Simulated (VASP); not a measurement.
# K9Na3S5 (a cell with a defect) in VASP: further runs

The runs below take K9Na3S5 (a cell with a defect) through single point, with PBEsol.

Program: VASP 6.6.1. These are calculated values, not measurements. Logs are shortened: lines on timing, memory, paths and dates and some standing lists are left out, and cuts for length are marked.

### Step 1. The cell of the first run

The cell holds a defect, 17 atoms: a = 8.706 Å, b = 8.706 Å, c = 8.711 Å, α = 60.02°, β = 60.02°, γ = 60.00°.

### Step 2. Single point, PBEsol

The input, INCAR:

```
  PREC = Accurate
  ENCUT = 400
  EDIFF = 1E-6
  ISMEAR = 0
  SIGMA = 0.05
  LREAL = F
  LASPH = T
  NELM = 120
  ALGO = Normal
  ISIF = 2
  LWAVE = F
  LCHARG = F
  GGA = PS
  NELECT = 130.0
  NBANDS = 80
  GGA_COMPAT = F
```

The input, KPOINTS:

```
Automatic mesh
0
Gamma
  3 3 4
```

The input, POSCAR:

```
K9Na3S5
1.0
   -7.5395853294     -4.3529816195      0.0000000000
   -7.5395853294      4.3529816195      0.0000000000
   -5.0263902196      0.0000000000     -7.1149951046
K Na S
9 3 5
Direct
    0.5722523415      0.9475077739      0.2651789597
    0.2150611221      0.5722523845      0.2651791002
    0.9475076883      0.2150609934      0.2651788191
    0.3858255773      0.7610810097      0.7348211662
    0.1182724313      0.3858255941      0.7348211662
    0.7610808510      0.1182722558      0.7348210256
    0.3509705522     -0.0176372528      0.9999999853
   -0.0176367452      0.6666663970      1.0000002664
    0.6666669906      0.3509700454      0.9999997042
    0.8508326271      0.8508328568      0.4475016431
    0.4825004749      0.4825007047      0.5524983422
    0.1666665163      0.1666667460      0.5000000629
    0.5087999256      0.1666670773      0.4999993602
    0.1666661857      0.8245334248      0.5000007657
    0.8245332967      0.5088000545      0.5000000629
    0.3346965643      0.3346965643      0.9959110155
   -0.0013632649     -0.0013632649      1.0040889551
```

Potentials or basis: VASP PAW PBE potentials, release 64 (K_sv, Na_pv, S).

The run is started by

```sh
$ cat potpaw_PBE.64/K_sv/POTCAR potpaw_PBE.64/Na_pv/POTCAR potpaw_PBE.64/S/POTCAR > POTCAR
$ mpirun -np 1 vasp_std > vasp.out
```

OUTCAR:

```text
PREC = Accurate
   ENCUT = 400
   EDIFF = 1E-6
   ISMEAR = 0
   LREAL = F
   LASPH = T
   NELM = 120
   ISIF = 2
   GGA = PS
   NELECT = 130.0

 ion  position               nearest neighbor table
   1  0.572  0.948  0.265-  10 3.10  13 3.14  12 3.20   9 3.35   4 3.37   7 3.51   8 3.57   6 3.77

   2  0.215  0.572  0.265-  10 3.10  15 3.14  12 3.20   8 3.35   5 3.37   9 3.51   7 3.57   4 3.77

   3  0.948  0.215  0.265-  10 3.10  14 3.14  12 3.20   7 3.35   6 3.37   8 3.51   9 3.57   5 3.77
[... 11 lines left out ...]
   9  0.667  0.351  1.000-  16 2.98  17 2.98   6 3.35   1 3.35   5 3.51   2 3.51   3 3.57   4 3.57

  10  0.851  0.851  0.448-   1 3.10   3 3.10   2 3.10
  11  0.483  0.483  0.552-   5 3.10   4 3.10   6 3.10
  12  0.167  0.167  0.500-   6 3.20   2 3.20   5 3.20   4 3.20   1 3.20   3 3.20
  13  0.509  0.167  0.500-   1 3.14   5 3.14
  14  0.167  0.825  0.500-   4 3.14   3 3.14
  15  0.825  0.509  0.500-   2 3.14   6 3.14
  16  0.335  0.335  0.996-   9 2.98   8 2.98   7 2.98
  17  0.999  0.999  0.004-   8 2.98   9 2.98   7 2.98

  LATTYP: Found a trigonal (rhomboedric) cell.
 ALAT       =     8.7113577574
 COS(alpha) =     0.5006190594

  Lattice vectors:

 A1 = (   2.5131951098,   4.3529816195,  -7.1149951046)
 A2 = (   2.5131951098,  -4.3529816195,  -7.1149951046)
 A3 = (  -5.0263902196,   0.0000000000,  -7.1149951046)

Analysis of symmetry for initial positions (statically):
=====================================================================
 Subroutine PRICEL returns:
 Original cell was already a primitive cell.

 Routine SETGRP: Setting up the symmetry group for a
 trigonal (rhombohedral) supercell.

 Subroutine GETGRP returns: Found  6 space group operations
 (whereof  3 operations were pure point group operations)
 out of a pool of 12 trial point group operations.

The static configuration has the point symmetry C_3 .
 The point group associated with its full space group is D_3 .

Analysis of symmetry for dynamics (positions and initial velocities):
=====================================================================
 Subroutine PRICEL returns:
 Original cell was already a primitive cell.

 Routine SETGRP: Setting up the symmetry group for a
 trigonal (rhombohedral) supercell.

 Subroutine GETGRP returns: Found  6 space group operations
 (whereof  3 operations were pure point group operations)
 out of a pool of 12 trial point group operations.

The dynamic configuration has the point symmetry C_3 .
 The point group associated with its full space group is D_3 .

 Subroutine INISYM returns: Found  6 space group operations
 (whereof  3 operations are pure point group operations),
 and found     1 'primitive' translations

----------------------------------------------------------------------------------------

                                     Primitive cell

  volume of cell :     467.0237

  direct lattice vectors                    reciprocal lattice vectors
    -7.539585329 -4.352981620  0.000000000    -0.066316645 -0.114863798  0.046849411
    -7.539585329  4.352981620  0.000000000    -0.066316645  0.114863798  0.046849411
    -5.026390220  0.000000000 -7.114995105     0.000000000  0.000000000 -0.140548234

  length of vectors
     8.705963239  8.705963239  8.711357757     0.140664341  0.140664341  0.140548234

  position of ions in fractional coordinates (direct lattice)
     0.572252341  0.947507774  0.265178960
     0.215061122  0.572252384  0.265179100
     0.947507688  0.215060993  0.265178819
     0.385825577  0.761081010  0.734821166
     0.118272431  0.385825594  0.734821166
     0.761080851  0.118272256  0.734821026
[... 9 lines left out ...]
     0.334696564  0.334696564  0.995911015
     0.998636735  0.998636735  0.004088955

  ion indices of the primitive-cell ions
   primitive index   ion index
                 1           1
                 2           2
                 3           3
                 4           4
[... 44 lines left out ...]
|     Your reciprocal lattice and k-lattice belong to different lattice       |
|     classes:                                                                |
|                                                                             |
|        The reciprocal lattice is rhombohedral (trigonal),                   |
|        whereas your k-lattice is base-centered monoclinic.                  |
|                                                                             |
|     Results are often still useful ...                                      |
|                                                                             |
 -----------------------------------------------------------------------------

 WARNING: IBZKPT: internal override: KBLOWUP is changed to .FALSE.
      ... skipping the blow-up phase ...

 Subroutine IBZKPT returns following result:
 ===========================================

 Found     14 irreducible k-points:

 Following reciprocal coordinates:
            Coordinates               Weight
  0.000000  0.000000  0.000000      1.000000
  0.333333  0.000000 -0.000000      4.000000
  0.333333  0.333333 -0.000000      2.000000
 -0.333333  0.333333  0.000000      2.000000
  0.000000  0.000000  0.250000      2.000000
  0.333333  0.000000  0.250000      4.000000
 -0.333333 -0.000000  0.250000      4.000000
  0.333333  0.333333  0.250000      2.000000
 -0.333333  0.333333  0.250000      4.000000
 -0.333333 -0.333333  0.250000      2.000000
  0.000000  0.000000  0.500000      1.000000
  0.333333  0.000000  0.500000      4.000000
  0.333333  0.333333  0.500000      2.000000
 -0.333333  0.333333  0.500000      2.000000
   k-points           NKPTS =     14   k-points in BZ     NKDIM =     14   number of bands    NBANDS=     80
   number of dos      NEDOS =    301   number of ions     NIONS =     17
   total plane-waves  NPLWV = 216000
   dimension x,y,z NGX =    60 NGY =   60 NGZ =   60
   dimension x,y,z NGXF=   120 NGYF=  120 NGZF=  120
   ions per type =               9   3   5
   NGX,Y,Z   is equivalent  to a cutoff of  11.46, 11.46, 11.45 a.u.
   NGXF,Y,Z  is equivalent  to a cutoff of  22.91, 22.91, 22.90 a.u.
 SYSTEM =  unknown system
   PREC   = accura    normal or accurate (medium, high low for compatibility)
   ISTART =      0    job   : 0-new  1-cont  2-samecut
   ICHARG =      2    charge: 1-file 2-atom 10-const
   ISPIN  =      1    spin polarized calculation?
   LNONCOLLINEAR =      F non collinear calculations
   LSORBIT =      F    spin-orbit coupling
   LASPH  =      T    aspherical Exc in radial PAW
   ENCUT  =  400.0 eV  29.40 Ry    5.42 a.u.  14.20 14.20 14.21*2*pi/ulx,y,z
   NELM   =    120;   NELMIN=  2; NELMDL= -5     # of ELM steps
   EDIFF  = 0.1E-05   stopping-criterion for ELM
   LREAL  =      F    real-space projection
   EDIFFG = 0.1E-04   stopping-criterion for IOM
   NSW    =      0    number of steps for IOM
   IBRION =     -1    ionic relax: 0-MD 1-quasi-New 2-CG
   NFREE  =      0    steps in history (QN), initial steepest desc. (CG)
   ISIF   =      2    stress and relaxation
   ISYM   =      2    0-nonsym 1-usesym 2-fastsym
   POTIM  = 0.5000    time-step for ionic-motion
   TEBEG  =    0.0;   TEEND  =   0.0 temperature during run
   PSTRESS=    0.0 pullay stress
   NELECT =     130.0000    total number of electrons
   NUPDOWN=      -1.0000    fix difference up-down
   EMIN   =  10.00;   EMAX   =-10.00  energy-range for DOS
   EFERMI =   0.00;   METHOD = LEGACY
   ISMEAR =     0;   SIGMA  =   0.05  broadening in eV -4-tet -1-fermi 0-gaus
   EFERMI_NEDOS =   21; number of points for ismear=-14 and -15
   IALGO  =     38    algorithm
   IMIX   =      4    mixing-type and parameters
     AMIX     =   0.40;   BMIX     =  1.00
     AMIX_MAG =   1.60;   BMIX_MAG =  1.00
  volume/ion in A,a.u.               =      27.47       185.39
  Fermi-wavevector in a.u.,A,eV,Ry     =   1.068915  2.019956 15.545721  1.142578
  Thomas-Fermi vector in A             =   2.204578
   LORBIT       =      0    0 simple, 1 ext, 2 COOP (PROOUT), +10 PAW based schemes
   GGA     = PS    functional components
   LHFCALC =     F    Hartree Fock is set to
   AEXX    =    0.0000 exact exchange contribution
   IVDW    =     0    specifies the selected vdW correction
   LEPSILON=     F    determine dielectric tensor
   LRPA    =     F    only Hartree local field effects (RPA)
 non-spin polarized calculation
 Gauss-broadening in eV      SIGMA  =   0.05
  energy-cutoff  :      400.00
  volume of cell :      467.02
 maximum number of plane-waves:      8514
 NGX is ok and might be reduce to    60

 number of electron     129.9999975 magnetization

 Free energy of the ion-electron system (eV)
  ---------------------------------------------------
  ext. energy  EPLUGINS =         0.00000000
  ---------------------------------------------------
  free energy    TOTEN  =       -55.23664996 eV

  energy without entropy =      -55.23664996  energy(sigma->0) =      -55.23664996

 E-fermi :   0.9808     XC(G=0):  -8.0348

 val. band max:        0.7147707206   @ k =   0.0000   0.0000   0.0000
 cond. band min:       2.0298319723   @ k =   0.0000   0.0000   0.0000
 fundamental gap:      1.3150612516
 Fermi energy:         0.9807937100

 k-point     1 :       0.0000    0.0000    0.0000
  band No.  band energies     occupation
      1     -28.9405      2.00000
      2     -28.8933      2.00000
      3     -28.8932      2.00000
      4     -28.8517      2.00000
      5     -28.8517      2.00000
      6     -28.8170      2.00000
[... 1109 lines left out ...]
     76       5.9113      0.00000
     77       6.0040      0.00000
 [bands above 77 left out]

------------------------ aborting loop because EDIFF is reached ----------------------------------------

  FORCE on cell =-STRESS in cart. coord.  units (eV):
  Direction    XX          YY          ZZ          XY          YZ          ZX
  --------------------------------------------------------------------------------------
  -------------------------------------------------------------------------------------
  Total       -9.1944610     -9.1944610     -8.6422776      0.0000000      0.0000000      0.0000000
  in kB      -31.5426343    -31.5426343    -29.6483071      0.0000000      0.0000000      0.0000000
  external PRESSURE =     -30.9111919 kB  Pullay stress =       0.0000000 kB

 VOLUME and BASIS-vectors are now :
 -----------------------------------------------------------------------------
  energy-cutoff  :      400.00
  volume of cell :      467.02
      direct lattice vectors                 reciprocal lattice vectors
    -7.539585329 -4.352981620  0.000000000    -0.066316645 -0.114863798  0.046849411
    -7.539585329  4.352981620  0.000000000    -0.066316645  0.114863798  0.046849411
    -5.026390220  0.000000000 -7.114995105     0.000000000  0.000000000 -0.140548234

 POSITION                                       TOTAL-FORCE (eV/Angst)
 -----------------------------------------------------------------------------------
    -12.79125      1.63348     -1.88675         0.014895     -0.004387     -0.001395
     -7.26891      1.55485     -1.88675        -0.011247     -0.010707     -0.001395
    -10.09818     -3.18833     -1.88675        -0.003649      0.015093     -0.001395
    -12.34070      1.63348     -5.22825        -0.014895     -0.004387      0.001395
     -7.49419      1.16465     -5.22825         0.003649      0.015093      0.001395
    -10.32345     -2.79813     -5.22825         0.011247     -0.010707      0.001395
[... 9 lines left out ...]
    -10.05278      0.00000     -7.08590        -0.000000      0.000000      0.011657
    -15.07917      0.00000     -0.02909         0.000000      0.000000     -0.011657
 -----------------------------------------------------------------------------------
    total drift:                                0.003646      0.003720      0.004089

  FREE ENERGIE OF THE ION-ELECTRON SYSTEM (eV)
  ---------------------------------------------------
  free  energy   TOTEN  =       -55.2366499556 eV

  energy  without entropy=      -55.2366499556  energy(sigma->0) =      -55.23664996
```

Run time: 23 min. Hardware: 1 thread of Intel Xeon 8259CL, shared host; peak memory 0.64 GiB.

Results:

```
Free energy   : -55.2366 eV
Largest force : 0.016 eV/Å
```

Forces on the atoms (eV/Å):
```
K    0.015 -0.004 -0.001
K   -0.011 -0.011 -0.001
K   -0.004  0.015 -0.001
K   -0.015 -0.004  0.001
K    0.004  0.015  0.001
K    0.011 -0.011  0.001
K    0.000 -0.015  0.000
K    0.013  0.007  0.000
K   -0.013  0.007  0.000
Na   0.000  0.000  0.007
Na   0.000  0.000 -0.007
Na   0.000  0.000  0.000
S   -0.003 -0.001  0.000
S    0.003 -0.001  0.000
S    0.000  0.003  0.000
S    0.000  0.000  0.012
S    0.000  0.000 -0.012
```

Levels at points of the mesh, in eV from the Fermi level:
| k point | band 62 | band 63 | band 64 | band 65 | band 66 | band 67 | band 68 | band 69 |
| --- | --- | --- | --- | --- | --- | --- | --- | --- |
| (0.00, 0.00, 0.00) | -0.64 | -0.61 | -0.61 | -0.27 | 1.05 | 3.15 | 3.37 | 3.37 |
| (0.00, 0.00, 0.50) | -0.72 | -0.72 | -0.65 | -0.65 | 1.79 | 2.69 | 3.26 | 3.26 |

Caveat: the cell carries a net charge on a neutralising background, which shifts energy and pressure; the cell is charged against a uniform background, so pressure and absolute levels hang on convention; the PAW data sets were made with another functional, which shifts forces and pressure a little.

### Step 3. Single point, PBEsol

The input, INCAR:

```
SYSTEM = K9Na3S5
PREC = Accurate ; ENCUT = 400
EDIFF = 1E-6 ; ISMEAR = 0
SIGMA = 0.05 ; LREAL = .False.
LASPH = .True. ; NELM = 120
ALGO = Normal ; ISIF = 2
LWAVE = .False. ; LCHARG = .True.
GGA = PS ; LELF = .True.
LVHAR = .True. ; NELECT = 130.0
NBANDS = 80 ; GGA_COMPAT = .False.
```

The input, KPOINTS:

```
regular mesh
0
Gamma
  3 3 4
  0 0 0
```

The input, POSCAR:

```
K9Na3S5
1.0
   -7.5395853294     -4.3529816195      0.0000000000
   -7.5395853294      4.3529816195      0.0000000000
   -5.0263902196      0.0000000000     -7.1149951046
K Na S
9 3 5
Direct
    0.6170396262      0.9343023948      0.2291048660
    0.2676280394      0.5528895241      0.2291061309
    0.8862329814      0.2837020660      0.2291075364
    0.3829645627      0.7804337346      0.7708924489
    0.1137771701      0.3990386548      0.7708938544
    0.7323643213      0.0496270024      0.7708951193
    0.2949060317     -0.0384280199      1.1152817231
   -0.0000013169      0.6666679351      0.9999999853
    0.7050947045      0.3717606528      0.8847182475
    0.8908586181      0.7758080519      0.5000000629
    0.5000028917      0.5575319653      0.4999822133
    0.1091347289      0.1666638025      0.5000177720
    0.6529141874      0.6666615462      0.0000099789
    0.1535339168      0.8202050066      0.5393905328
    0.8464617095      0.5131327118      0.4606094525
    0.3470828503      0.3195837679      0.9999999853
    0.0000050817      0.0137524405      0.9999900064
```

Potentials or basis: VASP PAW PBE potentials, release 64 (K_sv, Na_pv, S).

The run is started by

```sh
$ cat potpaw_PBE.64/K_sv/POTCAR potpaw_PBE.64/Na_pv/POTCAR potpaw_PBE.64/S/POTCAR > POTCAR
$ mpirun -np 1 vasp_std > vasp.out
```

Wall time 23 min (1 thread of Intel Xeon 8259CL, shared host); peak memory 0.66 GiB.

The run converged. Its results:

| Property | Result |
| --- | --- |
| Free energy | -54.6705 eV |
| Largest force | 0.012 eV/Å |

Forces in eV/Å, atoms in the order of the input:
```
K    0.003  0.003 -0.012
K   -0.004  0.001 -0.012
K    0.001 -0.004 -0.012
K   -0.001 -0.004  0.012
K    0.004  0.001  0.012
K   -0.003  0.003  0.012
K    0.000  0.000 -0.010
K    0.000  0.000  0.000
K    0.000  0.000  0.010
Na   0.000  0.003  0.000
Na   0.002 -0.001  0.000
Na  -0.002 -0.001  0.000
S   -0.003 -0.002  0.000
S    0.000  0.000 -0.008
S    0.000  0.000  0.008
S    0.000  0.003  0.000
S    0.003 -0.002  0.000
```

Levels at points of the mesh, in eV from the Fermi level:
```
           k point  band 61  band 62  band 63  band 64  band 65  band 66  band 67  band 68  band 69  band 70
(0.00, 0.00, 0.00)    -0.47    -0.47    -0.41    -0.41    -0.24     0.96     3.32     3.32     3.83     4.27
(0.00, 0.00, 0.50)    -0.61    -0.52    -0.52    -0.39    -0.39     1.85     3.05     3.05     3.45     4.08
```

Caveat: the cell carries a net charge on a neutralising background, which shifts energy and pressure; the cell is charged against a uniform background, so pressure and absolute levels hang on convention; the PAW data sets were made with another functional, which shifts forces and pressure a little.
